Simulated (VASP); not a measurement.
Wanted: the native input for a VASP 6.6.1 run.

```yaml
Task: single point
Functional: PBE
Potentials_or_basis: VASP PAW PBE potentials, release 64 (C)
Cutoff: 520 eV
k_mesh: 1 × 1 × 1
Occupations: fermi-dirac, width 0.02 eV
Spin: no spin polarisation
Dipole_correction: no
Further_INCAR_settings: LREAL = Auto; ALGO = Normal; EDIFF = 1e-06; NBANDS = 86; NELMDL = -8
```

The structure of C lies in POSCAR:

```
C
1.0
    9.8640002408      0.0000000000      0.0000000000
   -4.9320001204      8.5424747915      0.0000000000
    0.0000000000      0.0000000000     11.0000000000
C
32
Direct
    0.0000000000      0.0000000000      0.0909091000
    0.1666666667      0.0833333333      0.0909091000
    0.0000000000      0.2500000000      0.0909091000
    0.1666666667      0.3333333333      0.0909091000
    0.0000000000      0.5000000000      0.0909091000
    0.1666666667      0.5833333333      0.0909091000
    0.0000000000      0.7500000000      0.0909091000
    0.1666666667      0.8333333333      0.0909091000
    0.2500000000      0.0000000000      0.0909091000
    0.4166666667      0.0833333333      0.0909091000
    0.2500000000      0.2500000000      0.0909091000
    0.4166666667      0.3333333333      0.0909091000
    0.2500000000      0.5000000000      0.0909091000
    0.4166666667      0.5833333333      0.0909091000
    0.2500000000      0.7500000000      0.0909091000
    0.4166666667      0.8333333333      0.0909091000
    0.5000000000      0.0000000000      0.0909091000
    0.6666666667      0.0833333333      0.0909091000
    0.5000000000      0.2500000000      0.0909091000
    0.6666666667      0.3333333333      0.0909091000
    0.5000000000      0.5000000000      0.0909091000
    0.6666666667      0.5833333333      0.0909091000
    0.5000000000      0.7500000000      0.0909091000
    0.6666666667      0.8333333333      0.0909091000
    0.7500000000      0.0000000000      0.0909091000
    0.9166666667      0.0833333333      0.0909091000
    0.7500000000      0.2500000000      0.0909091000
    0.9166666667      0.3333333333      0.0909091000
    0.7500000000      0.5000000000      0.0909091000
    0.9166666667      0.5833333333      0.0909091000
    0.7500000000      0.7500000000      0.0909091000
    0.9166666667      0.8333333333      0.0909091000
```

One way to write it, as run:

INCAR

```
SYSTEM = C
PREC = Accurate
ENCUT = 520
EDIFF = 1E-6
ISMEAR = -1
SIGMA = 0.02
LREAL = Auto
LASPH = .True.
NELM = 120
ALGO = Normal
ISIF = 2
LWAVE = .False.
LCHARG = .True.
GGA = PE
LELF = .True.
LVHAR = .True.
NBANDS = 86
GGA_COMPAT = .False.
NELMDL = -8
```

KPOINTS

```
regular mesh
0
Gamma
  1 1 1
  0 0 0
```

Potentials or basis: VASP PAW PBE potentials, release 64 (C).

Run with:

```bash
$ cat potpaw_PBE.64/C/POTCAR > POTCAR
$ mpirun -np 1 vasp_gam > vasp.out
```

It took 4.4 min on 1 thread of Intel Xeon 8481C, on a shared host, peak memory 0.89 GiB.
